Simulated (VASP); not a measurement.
# AlN (P6_3mc) in VASP: notebook, part 2 of 2

VASP 6.6.1.

## 3. Single point, PBEsol

INCAR reads:

```
SYSTEM = AlN
ALGO = Normal
EDIFF = 1E-6
ENCUT = 600
GGA = PS
GGA_COMPAT = .FALSE.
ISIF = 2
ISMEAR = 0
LASPH = .TRUE.
LCHARG = .FALSE.
LREAL = .FALSE.
LWAVE = .FALSE.
NBANDS = 16
NELM = 120
PREC = Accurate
SIGMA = 0.01
```

KPOINTS reads:

```
k-points
0
G
  9 9 4
  0 0 0
```

POSCAR reads:

```
AlN
1.0
    3.1449155735      0.0000000000      0.0000000000
   -1.5724577868      2.7235767794      0.0000000000
    0.0000000000      0.0000000000      4.9525117870
Al N
2 2
Direct
    0.3333333333      0.6666666667     -0.0014959011
    0.6666666667      0.3333333333      0.4985040989
    0.3333333333      0.6666666667      0.3834959011
    0.6666666667      0.3333333333      0.8834959011
```

Potentials or basis: VASP PAW PBE potentials, release 64 (Al, N).

Started as:

```
> cat potpaw_PBE.64/Al/POTCAR potpaw_PBE.64/N/POTCAR > POTCAR
> mpirun -np 1 vasp_std > vasp.out
```

OUTCAR:

```text
SYSTEM = AlN
   EDIFF = 1E-6
   ENCUT = 600
   GGA = PS
   ISIF = 2
   ISMEAR = 0
   LASPH = .TRUE.
   LREAL = .FALSE.
   NELM = 120
   PREC = Accurate

 ion  position               nearest neighbor table
   1  0.333  0.667  0.999-   4 1.90   4 1.90   4 1.90   3 1.91   2 3.07   2 3.07   2 3.07   2 3.07
                             2 3.07   2 3.07
   2  0.667  0.333  0.499-   3 1.90   3 1.90   3 1.90   4 1.91   1 3.07   1 3.07   1 3.07   1 3.07
                             1 3.07   1 3.07
   3  0.333  0.667  0.383-   2 1.90   2 1.90   2 1.90   1 1.91
   4  0.667  0.333  0.883-   1 1.90   1 1.90   1 1.90   2 1.91

  LATTYP: Found a hexagonal cell.
 ALAT       =     3.1449155735
 C/A-ratio  =     1.5747678026

  Lattice vectors:

 A1 = (   3.1449155735,   0.0000000000,   0.0000000000)
 A2 = (  -1.5724577868,   2.7235767794,   0.0000000000)
 A3 = (   0.0000000000,   0.0000000000,   4.9525117870)

Analysis of symmetry for initial positions (statically):
=====================================================================
 Subroutine PRICEL returns:
 Original cell was already a primitive cell.

 Routine SETGRP: Setting up the symmetry group for a
 hexagonal supercell.

 Subroutine GETGRP returns: Found 12 space group operations
 (whereof  6 operations were pure point group operations)
 out of a pool of 24 trial point group operations.

The static configuration has the point symmetry C_3v.
 The point group associated with its full space group is C_6v.

Analysis of symmetry for dynamics (positions and initial velocities):
=====================================================================
 Subroutine PRICEL returns:
 Original cell was already a primitive cell.

 Routine SETGRP: Setting up the symmetry group for a
 hexagonal supercell.

 Subroutine GETGRP returns: Found 12 space group operations
 (whereof  6 operations were pure point group operations)
 out of a pool of 24 trial point group operations.

The dynamic configuration has the point symmetry C_3v.
 The point group associated with its full space group is C_6v.

 Subroutine INISYM returns: Found 12 space group operations
 (whereof  6 operations are pure point group operations),
 and found     1 'primitive' translations

----------------------------------------------------------------------------------------

                                     Primitive cell

  volume of cell :      42.4203

  direct lattice vectors                    reciprocal lattice vectors
     3.144915574  0.000000000  0.000000000     0.317973560  0.183582120  0.000000000
    -1.572457787  2.723576779  0.000000000     0.000000000  0.367164241  0.000000000
     0.000000000  0.000000000  4.952511787     0.000000000  0.000000000  0.201917743

  length of vectors
     3.144915574  3.144915574  4.952511787     0.367164241  0.367164241  0.201917743

  position of ions in fractional coordinates (direct lattice)
     0.333333333  0.666666667  0.998504099
     0.666666667  0.333333333  0.498504099
     0.333333333  0.666666667  0.383495901
     0.666666667  0.333333333  0.883495901

  ion indices of the primitive-cell ions
   primitive index   ion index
                 1           1
                 2           2
                 3           3
                 4           4

[... 31 lines left out ...]
  0.333333  0.000000  0.000000      6.000000
  0.444444  0.000000  0.000000      6.000000
  0.111111  0.111111  0.000000      6.000000
[... 16 lines left out ...]
  0.333333  0.222222  0.250000     24.000000
  0.333333  0.333333  0.250000      4.000000
 [... further k-points ...]
   k-points           NKPTS =     36   k-points in BZ     NKDIM =     36   number of bands    NBANDS=     16
   number of dos      NEDOS =    301   number of ions     NIONS =      4
   total plane-waves  NPLWV =  31360
   dimension x,y,z NGX =    28 NGY =   28 NGZ =   40
   dimension x,y,z NGXF=    56 NGYF=   56 NGZF=   80
   ions per type =               2   2
   NGX,Y,Z   is equivalent  to a cutoff of  14.80, 14.80, 13.43 a.u.
   NGXF,Y,Z  is equivalent  to a cutoff of  29.60, 29.60, 26.85 a.u.
 SYSTEM =  AlN
   PREC   = accura    normal or accurate (medium, high low for compatibility)
   ISTART =      0    job   : 0-new  1-cont  2-samecut
   ICHARG =      2    charge: 1-file 2-atom 10-const
   ISPIN  =      1    spin polarized calculation?
   LNONCOLLINEAR =      F non collinear calculations
   LSORBIT =      F    spin-orbit coupling
   LASPH  =      T    aspherical Exc in radial PAW
   ENCUT  =  600.0 eV  44.10 Ry    6.64 a.u.   6.28  6.28  9.89*2*pi/ulx,y,z
   NELM   =    120;   NELMIN=  2; NELMDL= -5     # of ELM steps
   EDIFF  = 0.1E-05   stopping-criterion for ELM
   LREAL  =      F    real-space projection
   EDIFFG = 0.1E-04   stopping-criterion for IOM
   NSW    =      0    number of steps for IOM
   IBRION =     -1    ionic relax: 0-MD 1-quasi-New 2-CG
   NFREE  =      0    steps in history (QN), initial steepest desc. (CG)
   ISIF   =      2    stress and relaxation
   ISYM   =      2    0-nonsym 1-usesym 2-fastsym
   POTIM  = 0.5000    time-step for ionic-motion
   TEBEG  =    0.0;   TEEND  =   0.0 temperature during run
   PSTRESS=    0.0 pullay stress
   NELECT =      16.0000    total number of electrons
   NUPDOWN=      -1.0000    fix difference up-down
   EMIN   =  10.00;   EMAX   =-10.00  energy-range for DOS
   EFERMI =   0.00;   METHOD = LEGACY
   ISMEAR =     0;   SIGMA  =   0.01  broadening in eV -4-tet -1-fermi 0-gaus
   EFERMI_NEDOS =   21; number of points for ismear=-14 and -15
   IALGO  =     38    algorithm
   IMIX   =      4    mixing-type and parameters
     AMIX     =   0.40;   BMIX     =  1.00
     AMIX_MAG =   1.60;   BMIX_MAG =  1.00
  volume/ion in A,a.u.               =      10.61        71.57
  Fermi-wavevector in a.u.,A,eV,Ry     =   1.182833  2.235230 19.035830  1.399094
  Thomas-Fermi vector in A             =   2.319079
   LORBIT       =      0    0 simple, 1 ext, 2 COOP (PROOUT), +10 PAW based schemes
   GGA     = PS    functional components
   LHFCALC =     F    Hartree Fock is set to
   AEXX    =    0.0000 exact exchange contribution
   IVDW    =     0    specifies the selected vdW correction
   LEPSILON=     F    determine dielectric tensor
   LRPA    =     F    only Hartree local field effects (RPA)
 non-spin polarized calculation
 Gauss-broadening in eV      SIGMA  =   0.01
  energy-cutoff  :      600.00
  volume of cell :       42.42
 maximum number of plane-waves:      1434
 NGX is ok and might be reduce to    28

 number of electron      16.0000000 magnetization

 Free energy of the ion-electron system (eV)
  ---------------------------------------------------
  ext. energy  EPLUGINS =         0.00000000
  ---------------------------------------------------
  free energy    TOTEN  =       -31.30438620 eV

  energy without entropy =      -31.30438620  energy(sigma->0) =      -31.30438620

 E-fermi :   6.1328     XC(G=0): -11.0398

 val. band max:        6.0193463731   @ k =   0.0000   0.0000   0.0000
 cond. band min:       9.9250576297   @ k =   0.0000   0.0000   0.0000
 fundamental gap:      3.9057112566
 Fermi energy:         6.1328491294

 k-point     1 :       0.0000    0.0000    0.0000
  band No.  band energies     occupation
      1      -9.1600      2.00000
      2      -6.9547      2.00000
      3      -0.0079      2.00000
      4       4.9682      2.00000
      5       4.9682      2.00000
      6       5.6660      2.00000
[... 433 lines left out ...]
      3       1.3303      2.00000
      4       1.4498      2.00000
      5       1.4498      2.00000
      6       3.0036      2.00000
[... 8 lines left out ...]
     15      18.6833      0.00000
     16      20.9564      0.00000

 [... further k-points ...]

------------------------ aborting loop because EDIFF is reached ----------------------------------------

  FORCE on cell =-STRESS in cart. coord.  units (eV):
  Direction    XX          YY          ZZ          XY          YZ          ZX
  --------------------------------------------------------------------------------------
  -------------------------------------------------------------------------------------
  Total       -1.2058538     -1.2058538     -0.0482516      0.0000000      0.0000000      0.0000000
  in kB      -45.5439940    -45.5439940     -1.8224187      0.0000000      0.0000000      0.0000000
  external PRESSURE =     -30.9701355 kB  Pullay stress =       0.0000000 kB

 VOLUME and BASIS-vectors are now :
 -----------------------------------------------------------------------------
  energy-cutoff  :      600.00
  volume of cell :       42.42
      direct lattice vectors                 reciprocal lattice vectors
     3.144915574  0.000000000  0.000000000     0.317973560  0.183582120  0.000000000
    -1.572457787  2.723576779  0.000000000     0.000000000  0.367164241  0.000000000
     0.000000000  0.000000000  4.952511787     0.000000000  0.000000000  0.201917743

 POSITION                                       TOTAL-FORCE (eV/Angst)
 -----------------------------------------------------------------------------------
     -0.00000      1.81572      4.94510        -0.000000      0.000000     -0.001739
      1.57246      0.90786      2.46885        -0.000000      0.000000     -0.001739
     -0.00000      1.81572      1.89927         0.000000      0.000000      0.001739
      1.57246      0.90786      4.37552        -0.000000     -0.000000      0.001739
 -----------------------------------------------------------------------------------
    total drift:                               -0.000000      0.000000     -0.000154

  FREE ENERGIE OF THE ION-ELECTRON SYSTEM (eV)
  ---------------------------------------------------
  free  energy   TOTEN  =       -31.3043861982 eV

  energy  without entropy=      -31.3043861982  energy(sigma->0) =      -31.30438620
```

Wall time 38 s (1 thread of Intel Xeon 8259CL, shared host); peak memory 0.18 GiB.

Results:

```
Free energy            : -31.3044 eV
Pressure               : -3.1 GPa
Band gap on the k mesh : 3.91 eV
```

Stress tensor (GPa, compression positive):
```
-4.55  0.00  0.00
 0.00 -4.55  0.00
 0.00  0.00 -0.18
```

Caveat: the cell stands under tension; the PAW data sets were made with another functional, which shifts forces and pressure a little.

## 4. Relaxation of the atoms, PBEsol (strained cell)

INCAR reads:

```
ALGO = Normal
EDIFF = 1E-7
EDIFFG = -0.002
ENCUT = 520
GGA = PS
GGA_COMPAT = False
IBRION = 2
ISIF = 2
ISMEAR = 0
LASPH = True
LCHARG = False
LREAL = False
LWAVE = False
NELM = 120
NELMIN = 4
NSW = 60
PREC = Accurate
SIGMA = 0.02
```

KPOINTS reads:

```
k-points
0
Gamma
  9 9 4
```

POSCAR reads:

```
AlN
1.0
    3.1449155735      0.0000000000      0.0000000000
   -1.5724577868      2.7235767794      0.0000000000
    0.0000000000      0.0000000000      4.9512681128
Al N
2 2
Direct
    0.3333333333      0.6666666667     -0.0014795330
    0.6666666667      0.3333333333      0.4985204670
    0.3333333333      0.6666666667      0.3834795330
    0.6666666667      0.3333333333      0.8834795330
```

Potentials or basis: VASP PAW PBE potentials, release 64 (Al, N).

Started as:

```
> cat potpaw_PBE.64/Al/POTCAR potpaw_PBE.64/N/POTCAR > POTCAR
> mpirun -np 1 vasp_std > vasp.out
```

OUTCAR:

```text
EDIFF = 1E-7
   EDIFFG = -0.002
   ENCUT = 520
   GGA = PS
   IBRION = 2
   ISIF = 2
   ISMEAR = 0
   LASPH = True
   LREAL = False
   NELM = 120
   NELMIN = 4
   NSW = 60
   PREC = Accurate

 ion  position               nearest neighbor table
   1  0.333  0.667  0.999-   4 1.90   4 1.90   4 1.90   3 1.91   2 3.07   2 3.07   2 3.07   2 3.07
                             2 3.07   2 3.07
   2  0.667  0.333  0.499-   3 1.90   3 1.90   3 1.90   4 1.91   1 3.07   1 3.07   1 3.07   1 3.07
                             1 3.07   1 3.07
   3  0.333  0.667  0.383-   2 1.90   2 1.90   2 1.90   1 1.91
   4  0.667  0.333  0.883-   1 1.90   1 1.90   1 1.90   2 1.91

  LATTYP: Found a hexagonal cell.
 ALAT       =     3.1449155735
 C/A-ratio  =     1.5743723471

  Lattice vectors:

 A1 = (   3.1449155735,   0.0000000000,   0.0000000000)
 A2 = (  -1.5724577868,   2.7235767794,   0.0000000000)
 A3 = (   0.0000000000,   0.0000000000,   4.9512681128)

Analysis of symmetry for initial positions (statically):
=====================================================================
 Subroutine PRICEL returns:
 Original cell was already a primitive cell.

[... 244 lines left out ...]
     11      16.4231      0.00000
     12      16.6888      0.00000
[... 331 lines left out ...]
 k-point    24 :       0.3333    0.3333    0.2500
  band No.  band energies     occupation
      1      -6.6650      2.00000
      2      -6.6650      2.00000
      3       1.3315      2.00000
      4       1.4514      2.00000
      5       1.4514      2.00000
      6       3.0056      2.00000
      7       4.4908      2.00000
      8       4.4908      2.00000
      9      11.7583      0.00000
     10      13.9309      0.00000
     11      14.4212      0.00000
     12      14.4212      0.00000

 [... further k-points ...]

------------------------ aborting loop because EDIFF is reached ----------------------------------------

  FORCE on cell =-STRESS in cart. coord.  units (eV):
  Direction    XX          YY          ZZ          XY          YZ          ZX
  --------------------------------------------------------------------------------------
  -------------------------------------------------------------------------------------
  Total       -1.1498344     -1.1498344      0.0151755      0.0000000      0.0000000      0.0000000
  in kB      -43.4391012    -43.4391012      0.5733101      0.0000000      0.0000000      0.0000000
  external PRESSURE =     -28.7682974 kB  Pullay stress =       0.0000000 kB

 VOLUME and BASIS-vectors are now :
 -----------------------------------------------------------------------------
  energy-cutoff  :      520.00
  volume of cell :       42.41
      direct lattice vectors                 reciprocal lattice vectors
     3.144915574  0.000000000  0.000000000     0.317973560  0.183582120  0.000000000
    -1.572457787  2.723576779  0.000000000     0.000000000  0.367164241  0.000000000
     0.000000000  0.000000000  4.951268113     0.000000000  0.000000000  0.201968461

 POSITION                                       TOTAL-FORCE (eV/Angst)
 -----------------------------------------------------------------------------------
     -0.00000      1.81572      4.94361         0.000000     -0.000000      0.001413
      1.57246      0.90786      2.46798        -0.000000      0.000000      0.001413
     -0.00000      1.81572      1.89904        -0.000000      0.000000     -0.001413
      1.57246      0.90786      4.37467         0.000000      0.000000     -0.001413
 -----------------------------------------------------------------------------------
    total drift:                               -0.000000      0.000000     -0.001368

  FREE ENERGIE OF THE ION-ELECTRON SYSTEM (eV)
  ---------------------------------------------------
  free  energy   TOTEN  =       -31.3011075847 eV

  energy  without entropy=      -31.3011075847  energy(sigma->0) =      -31.30110758

 reached required accuracy - stopping structural energy minimisation
```

Run time: 30 s. Hardware: 1 thread of Intel Xeon 8259CL, shared host; peak memory 0.16 GiB.

What came out:

```yaml
Free_energy: -31.3011 eV
Energy_gained_by_relaxing: 0.0 meV/atom
Ionic_steps: 2
Pressure_after_relaxing: -2.9 GPa
Band_gap_on_the_k_mesh: 3.91 eV
```

Final structure:
```
CELL_PARAMETERS angstrom
3.14492 0.00000 0.00000
-1.57246 2.72358 0.00000
0.00000 0.00000 4.95127
ATOMIC_POSITIONS crystal
Al 0.33333 0.66667 0.99845
Al 0.66667 0.33333 0.49845
N 0.33333 0.66667 0.38355
N 0.66667 0.33333 0.88355
```

Caveat: the cell differs from its parent crystal (strained cell); the PAW data sets were made with another functional, which shifts forces and pressure a little.

## 5. Relaxation of the atoms, PBEsol (strained cell)

INCAR reads:

```
SYSTEM = AlN
  ALGO = Normal
  EDIFF = 1E-7
  EDIFFG = -0.002
  ENCUT = 520
  GGA = PS
  GGA_COMPAT = .False.
  IBRION = 2
  ISIF = 2
  ISMEAR = 0
  LASPH = .True.
  LCHARG = .False.
  LREAL = .False.
  LWAVE = .False.
  NELM = 120
  NELMIN = 4
  NSW = 60
  PREC = Accurate
  SIGMA = 0.02
```

KPOINTS reads:

```
k-points
0
Gamma
  9 9 4
  0 0 0
```

POSCAR reads:

```
AlN
1.0
    3.1449155735      0.0000000000      0.0000000000
   -1.5724577868      2.7235767794      0.0000000000
    0.0000000000      0.0000000000      4.9525117870
Al N
2 2
Direct
    0.3333333333      0.6666666667     -0.0015228354
    0.6666666667      0.3333333333      0.4984771646
    0.3333333333      0.6666666667      0.3835228354
    0.6666666667      0.3333333333      0.8835228354
```

Started as:

```
> cat potpaw_PBE.64/Al/POTCAR potpaw_PBE.64/N/POTCAR > POTCAR
> mpirun -np 1 vasp_std > vasp.out
```

Run time: 22 s. Hardware: 1 thread of Intel Xeon 8259CL, shared host; peak memory 0.16 GiB.

Results (log left out):

```
Free energy             : -31.3011 eV
Pressure after relaxing : -2.9 GPa
Band gap on the k mesh  : 3.91 eV
```

Stress tensor (GPa, compression positive):
```
-4.37  0.00  0.00
 0.00 -4.37  0.00
 0.00  0.00 -0.02
```

Final structure:
```
CELL_PARAMETERS angstrom
3.14492 0.00000 0.00000
-1.57246 2.72358 0.00000
0.00000 0.00000 4.95251
ATOMIC_POSITIONS crystal
Al 0.33333 0.66667 0.99848
Al 0.66667 0.33333 0.49848
N 0.33333 0.66667 0.38352
N 0.66667 0.33333 0.88352
```

Levels at points of the mesh, in eV from the valence-band top:
| k point | band 5 | band 6 | band 7 | band 8 | band 9 | band 10 | band 11 | band 12 |
| --- | --- | --- | --- | --- | --- | --- | --- | --- |
| (0.00, 0.00, 0.00) | -1.05 | -0.35 | -0.35 | 0.00 | 3.91 | 6.19 | 10.40 | 10.67 |
| (0.00, 0.00, 0.50) | -0.71 | -0.71 | -0.71 | -0.71 | 6.11 | 6.11 | 10.06 | 10.06 |

Caveat: the cell differs from its parent crystal (strained cell); the PAW data sets were made with another functional, which shifts forces and pressure a little.

## 6. The runs side by side

```tsv
task	cell	cutoff (eV)	smearing	gap on the mesh (eV)	pressure (GPa)
single point	a = 3.145, b = 3.145, c = 4.953 Å, angles 90.0, 90.0, 120.0°, 4 atoms	600	gaussian 0.01 eV	3.91	-3.1
relaxation of the atoms	atoms relaxed from a = 3.145, b = 3.145, c = 4.951 Å, angles 90.0, 90.0, 120.0°, 4 atoms	520	gaussian 0.02 eV	3.91	-2.9
relaxation of the atoms	atoms relaxed from a = 3.145, b = 3.145, c = 4.953 Å, angles 90.0, 90.0, 120.0°, 4 atoms	520	gaussian 0.02 eV	3.91	-2.9
```

Alike in all rows: level PBEsol; potentials or basis VASP PAW PBE potentials, release 64 (Al, N); no spin polarisation; k mesh 9 × 9 × 4.

Caveats: the PAW data sets were made with another functional, which shifts forces and pressure a little; the cell stands under tension (at least some runs).

Absolute energies hang on the potentials; compare differences alone.
